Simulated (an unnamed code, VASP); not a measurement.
## One calculation of Zr, two programs

The input INCAR:

```
PREC     = Accurate       # precision mode
ENCUT    = 600            # plane-wave cutoff, eV
EDIFF    = 1E-6           # SCF threshold, eV
ISMEAR   = -1             # smearing method
SIGMA    = 0.05           # smearing width, eV
LREAL    = F              # projectors in reciprocal space
LASPH    = T              # aspherical terms in the spheres
NELM     = 60             # most SCF steps
ALGO     = Normal         # electronic algorithm
ISIF     = 3              # what is computed and relaxed
LWAVE    = F              # write WAVECAR
LCHARG   = F              # write CHGCAR
GGA      = RP             # functional
IVDW     = 12             # dispersion correction
IBRION   = 2              # ionic algorithm
NSW      = 60             # ionic steps
EDIFFG   = -0.01          # ionic threshold
```

The input KPOINTS:

```
regular mesh
0
Gamma
  9 9 5
```

POSCAR

```
Zr
1.0
    3.2320000000      0.0000000000      0.0000000000
   -1.6160000000      2.7989941050      0.0000000000
    0.0000000000      0.0000000000      5.1470000000
Zr
2
Direct
    0.6666666667      0.3333333333      0.7500000000
    0.3333333333      0.6666666667      0.2500000000
```

Contents of input.yaml:

```yaml
crystal:
  lattice:
    - [3.232, 0.0, 0.0]
    - [-1.616, 2.798994105, 0.0]
    - [0.0, 0.0, 5.147]
  atoms:
    - { symbol: Zr, position: [0.6666666667, 0.3333333333, 0.75] }
    - { symbol: Zr, position: [0.3333333333, 0.6666666667, 0.25] }
hamiltonian:
  xc: rpbe
  pseudopotentials: { kind: paw }
  dispersion: d3bj
kpoints:
  mp_grid: { grid: [9, 9, 5] }
scf:
  occupations: { method: fermi_dirac, width: 0.05 }
output:
  forces: true
  stress: true
relax:
  f_tol: 0.01
  max_steps: 40
  cell: { stress_tol: 0.05 }
```

Alike in both runs: task relaxation of cell and atoms; functional RPBE; dispersion D3(BJ); k mesh 9 × 9 × 5; occupations fermi-dirac, width 0.05 eV; no spin polarisation.

|  | VASP | unnamed code |
| --- | --- | --- |
| version | VASP 6.6.1 | unnamed code |
| potentials or method | VASP PAW PBE potentials, release 64 (Zr_sv) | unnamed-code PAW |
| plane-wave cutoff (eV) | 600 | 420 |
| valence electrons in the cell | 24 | 24 |

```csv
,VASP,unnamed code,unnamed code less VASP
relaxed volume (Å³/atom),17.44,17.42,-0.017
relaxed length of the cell vector where the two differ most in proportion (Å),2.897,2.895,-0.0021
```

VASP's potentials were made for PBE, not for RPBE.

Noted on VASP's run: the volume moved by over 15 %. Noted on the unnamed code's run: the volume moved by over 15 %; the plane-wave basis is chosen anew once the cell has moved, so the energies of steps on either side of that aren't comparable.

Run times:

|  | VASP | unnamed code |
| --- | --- | --- |
| wall time | not given | 10 s |
| run on | 1 core | 2 threads |
| processor | Intel Xeon 8259CL | Intel Xeon at 2.5 GHz (Skylake/Cascade Lake) |
| launch command | `mpirun -np 1 vasp_std > vasp.out` | `dft run input.yaml --threads 2 --pin off --max-ram 5632MiB --backend cpu --events-out ev --progress --plain --runs-dir out` |

Each time is that of a single run on a shared host, so it is rough. The unnamed code's time covers its whole relaxation, of 6 steps. The unnamed code was a development build. These times show the scale of the cost.
